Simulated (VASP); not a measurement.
A run of VASP 6.6.1 is set up as follows.

Contents of INCAR:

```
PREC = Accurate
ENCUT = 410
EDIFF = 1E-6
ISMEAR = 0
SIGMA = 0.1
LREAL = False
LASPH = True
NELM = 120
ALGO = Normal
ISIF = 2
LWAVE = False
LCHARG = False
LDIPOL = True
IDIPOL = 3
DIPOL = 0.5 0.5 0.500
GGA = PE
IVDW = 12
NBANDS = 20
GGA_COMPAT = False
NELMDL = -8
```

KPOINTS

```
regular mesh
0
Gamma
  15 15 1
```

The input POSCAR:

```
GeSe2
1.0
    3.4909736769      0.0000000000      0.0000000000
   -1.7454868385      3.0232718882      0.0000000000
    0.0000000000      0.0000000000     32.0000000000
Ge Se
1 2
Direct
    0.0000000000      0.0000000000      0.5000000000
    0.3333333333      0.6666666667      0.5526485061
    0.3333333333      0.6666666667      0.4473514939
```

Potentials or basis: VASP PAW PBE potentials, release 64 (Ge_d, Se).

Command:

```sh
$ cat potpaw_PBE.64/Ge_d/POTCAR potpaw_PBE.64/Se/POTCAR > POTCAR
$ mpirun -np 1 vasp_std > vasp.out
```

Q: What does it give for the band gap on the k mesh?

A: Zero (bands 13 and 14 overlap by 1.15 eV).

Q: Predict the largest force.

A: 0.017 eV/Å.

Q: What does it give for the dispersion energy per atom?

A: -0.258 eV.

Forces on the atoms (eV/Å):
```
Ge   0.000  0.000  0.000
Se   0.000  0.000  0.017
Se   0.000  0.000 -0.017
```

Run time: the PBE+D3(BJ) single point behind this (3 atoms in its input) needed 2.8 min on one MPI rank of Intel Xeon 8481C. The host was shared with other jobs, which can slow a run.
